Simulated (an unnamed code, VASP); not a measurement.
## One calculation of In3GaP4, two programs

```xyz
8
Lattice="-2.8931 2.8931 5.7771 2.8931 -2.8931 5.7771 2.8931 2.8931 -5.7771" Properties=species:S:1:pos:R:3 pbc="T T T"
Ga    0.0000    0.0000    0.0000
P     1.3695    1.3695    1.3829
P     1.5236   -1.5236    4.3941
P     1.5236    1.5236    7.1600
P    -1.5236    1.5236    4.3941
In    0.0000    2.8931    2.8885
In    0.0000    0.0000    5.7771
In    2.8931    0.0000    2.8885
```

Alike in both runs: task single point; functional PBE; k mesh 6 × 6 × 6; no spin polarisation.

|  | VASP | unnamed code |
| --- | --- | --- |
| version | VASP 6.6.1 | unnamed code |
| potentials or method | VASP PAW PBE potentials, release 64 (Ga_d, P, In_d) | plane waves, PAW |
| plane-wave cutoff (eV) | 520 | 420 |
| occupations | gaussian, width 0.01 eV | fixed |
| valence electrons in the cell | 72 | 72 |

VASP gave:

- gap on the k mesh at the Fermi level (eV): 0.82
- pressure (GPa): 2.1
- rms of the force components (eV/Å): 0.006

Q: What did the unnamed code give for the same quantities?

A: gap on the k mesh at the Fermi level (eV): 0.82; pressure (GPa): 2.1; rms of the force components (eV/Å): 0.007.

Run times:

|  | VASP | unnamed code |
| --- | --- | --- |
| wall time | not given | 14 s |
| run on | 1 core | 2 threads |
| processor | Intel Xeon Platinum 8488C (Sapphire Rapids) | Arm Neoverse V2 |
| launch command | `mpirun -np 1 vasp_std > vasp.out` | `dft run input.yaml --threads 2 --pin off --max-ram 3686MiB --backend cpu --events-out ev --progress --plain --runs-dir out` |

Each time is that of a single run on a host shared with other jobs, which can slow it. A time includes anything else that the run computed. The unnamed code was a development build.
